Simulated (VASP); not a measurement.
A run of VASP 6.6.1 is set up as follows.

File INCAR:

```
ALGO = Normal ; EDIFF = 1E-6
ENCUT = 600 ; GGA = PS
GGA_COMPAT = False ; ISIF = 2
ISMEAR = 0 ; LASPH = True
LCHARG = False ; LREAL = False
LWAVE = False ; NBANDS = 16
NELM = 120 ; PREC = Accurate
SIGMA = 0.01
```

Contents of KPOINTS:

```
k-points
0
Gamma
  6 6 4
```

File POSCAR:

```
MgSe
1.0
    4.2194985560      0.0105487464      0.0105487464
   -2.1006137956      3.6489185675      0.0038611092
    0.0169617569      0.0169617569      6.7847027756
Mg Se
2 2
Direct
    0.6659253571      0.3328808424      0.4976404720
    0.3328284335      0.6662068183      0.9976402581
    0.6686225495      0.3337781517      0.8773559882
    0.3326236600      0.6671341876      0.3773632816
```

Potentials or basis: VASP PAW PBE potentials, release 64 (Mg, Se).

Run with:

```sh
$ cat potpaw_PBE.64/Mg/POTCAR potpaw_PBE.64/Se/POTCAR > POTCAR
$ mpirun -np 1 vasp_std > vasp.out
```

(1) Predict the band gap on the k mesh.

(2) Estimate the pressure.

## Answers

(1) 2.52 eV, direct.

(2) 0.0 GPa.

Caveat: the cell differs from its parent crystal (equal xy, yz and zx engineering shears of +0.5 %); the PAW data sets were made with another functional, which shifts forces and pressure a little.

The PBEsol single point behind this (4 atoms in its input) took 1.9 min of wall time on one MPI rank of Intel Xeon Platinum 8259CL (Skylake/Cascade Lake). The host was shared with other jobs, which can slow a run.
